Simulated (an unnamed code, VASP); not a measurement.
## MnHg: VASP beside the unnamed code

```xyz
2
Lattice="3.2880 0.0000 0.0000 0.0000 3.2880 0.0000 0.0000 0.0000 3.3130" Properties=species:S:1:pos:R:3 pbc="T T T"
Mn    1.6435    1.5962    1.6444
Hg   -0.0433   -0.0662    0.0656
```

Alike in both runs: task relaxation of the atoms; functional PBE; k mesh 7 × 7 × 7; occupations fermi-dirac, width 0.05 eV; collinear spin.

|  | VASP | unnamed code |
| --- | --- | --- |
| version | VASP 6.6.1 | unnamed code |
| potentials or method | VASP PAW PBE potentials, release 64 (Mn_pv, Hg) | PAW with the unnamed code's default frozen-core files, scalar-relativistic |
| plane-wave cutoff (eV) | 520 | 420 |
| valence electrons in the cell | 25 | 35 |

```tsv
	VASP	unnamed code	unnamed code less VASP
net moment per atom (μB)	1.95	1.95	-0.001
size of the moment on the site where the two differ most (μB)	3.82	3.87	+0.050
```

Site moments also hang on the region over which each program counts them. VASP's potentials hold 25 valence electrons a cell and the unnamed code's 35, so a difference there can come from the potentials and not from the codes. The unnamed code's warnings: stress scf threshold loose.

Spin-orbit coupling is off throughout.

How long it took:

- unnamed code: 65 s of wall time on 1 thread (processor not recorded), started by `dft run input.yaml --threads 1 --pin off --max-ram 3072MiB --backend cpu --events-out ev --progress --plain --runs-dir out`.

Each time is that of a single run on a shared host, so it is rough. The unnamed code's time covers its whole relaxation, of 3 steps. The unnamed code was a development build. These times show the scale of the cost.
